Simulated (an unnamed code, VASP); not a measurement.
**ScGa3: VASP beside the unnamed code**

```xyz
4
Lattice="4.0950 0.0000 0.0000 0.0000 4.0950 0.0000 0.0000 0.0000 4.1769" Properties=species:S:1:pos:R:3 pbc="T T T"
Sc    0.0000    0.0000    0.0000
Ga    0.0000    2.0475    2.0884
Ga    2.0475    0.0000    2.0884
Ga    2.0475    2.0475    0.0000
```

Change from the starting cell: zz strain of +2 %.

Alike in both runs: task single point; functional LDA; k mesh 9 × 9 × 9; occupations fermi-dirac, width 0.05 eV; no spin polarisation.

|  | VASP | unnamed code |
| --- | --- | --- |
| version | VASP 6.6.1 | unnamed code |
| potentials or method | VASP PAW LDA potentials, release 64 (Sc_sv, Ga_d), cutoff 520 eV | all-electron LAPW, scalar-relativistic |

```csv
,VASP,unnamed code,unnamed code less VASP
pressure (GPa),-6.5,-6.7,-0.19
"traceless stress, the component that is largest in VASP (GPa)",-1.40,-1.39,+0.006
```

LDA's correlation is that of Perdew and Zunger in VASP and of Perdew and Wang (1992) in the unnamed code. The unnamed code ran all-electron here, and VASP with PAW potentials.

Time and hardware:

|  | VASP | unnamed code |
| --- | --- | --- |
| wall time | not given | 85 s |
| run on | 1 core | 1 thread |
| processor | Intel Xeon 6975P-C (Granite Rapids) | Arm Neoverse V1 |
| launch command | `mpirun -np 1 vasp_std > vasp.out` | `dft run input.yaml --threads 1 --pin off --max-ram 4096MiB --backend cpu --events-out ev --progress --plain --runs-dir out` |

Each time is that of a single run on a host shared with other jobs, which can slow it. A time includes anything else that the run computed. The unnamed code was a development build. These times show the scale of the cost.
